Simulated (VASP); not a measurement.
A run of VASP 6.6.1 is set up as follows.

Contents of INCAR:

```
PREC = Accurate
ENCUT = 500
EDIFF = 1E-6
ISMEAR = 0
SIGMA = 0.15
LREAL = F
LASPH = T
NELM = 120
ALGO = Normal
ISIF = 2
LWAVE = F
LCHARG = F
GGA = PS
NBANDS = 20
GGA_COMPAT = F
```

Contents of KPOINTS:

```
regular mesh
0
Gamma
  18 18 16
```

POSCAR

```
Ga
1.0
    1.4862500000     -4.1666250000      0.0000000000
    1.4862500000      4.1666250000      0.0000000000
    0.0000000000      0.0000000000      3.2492500000
Ga
2
Direct
    0.8670000000      0.1330000000      0.2500000000
    0.1330000000      0.8670000000      0.7500000000
```

Potentials or basis: VASP PAW PBE potentials, release 64 (Ga_d).

The run is started by

```console
$ cat potpaw_PBE.64/Ga_d/POTCAR > POTCAR
$ mpirun -np 1 vasp_std > vasp.out
```

(1) Predict the pressure.

(2) Predict the band gap on the k mesh.

(3) Estimate the largest force.

Results:

(1) -5.0 GPa.

(2) zero (bands 13 and 14 overlap by 8.79 eV).

(3) 0.160 eV/Å.

Caveat: the cell differs from its parent crystal (strain +0.025 along x and y, +0.025 along z); the cell stands under tension; the PAW data sets were made with another functional, which shifts forces and pressure a little.

Time and hardware: the PBEsol single point behind this (2 atoms in its input) took 7.8 min of wall time on one MPI rank of virtual AMD Turin. The host was shared, so the time is rough.
